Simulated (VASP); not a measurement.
Input of a VASP 6.6.1 run:

INCAR

```
SYSTEM = BeS
PREC = Accurate ; ENCUT = 600
EDIFF = 1E-6 ; ISMEAR = 0
SIGMA = 0.02 ; LREAL = .FALSE.
LASPH = .TRUE. ; NELM = 120
ALGO = Normal ; ISIF = 2
LWAVE = .FALSE. ; LCHARG = .FALSE.
GGA = PE ; NBANDS = 11
GGA_COMPAT = .FALSE.
```

Contents of KPOINTS:

```
Automatic mesh
0
G
  8 8 8
  0 0 0
```

The input POSCAR:

```
BeS
1.0
    0.0485000000      2.5310937500      2.5310937500
    2.5310937500      0.0485000000      2.5310937500
    2.5310937500      2.5310937500      0.0485000000
Be S
1 1
Direct
    0.0119041293      0.0119041293      0.0119041293
    0.7380958707      0.7380958707      0.7380958707
```

Potentials or basis: VASP PAW PBE potentials, release 64 (Be, S).

Run with:

```bash
$ cat potpaw_PBE.64/Be/POTCAR potpaw_PBE.64/S/POTCAR > POTCAR
$ mpirun -np 1 vasp_std > vasp.out
```

(1) Estimate the largest force.

(2) What does it give for the pressure?

(3) Estimate the band gap on the k mesh.

Answers

(1) 0.752 eV/Å.

(2) -4.5 GPa.

(3) 2.83 eV (least direct gap 4.45 eV).

Caveat: the cell differs from its parent crystal (strained and its atoms moved); the cell stands under tension.

Time and hardware: the PBE single point behind this (2 atoms in its input) took 59 s of wall time on one MPI rank of Intel Xeon 8259CL. The host was shared, so the time is rough.
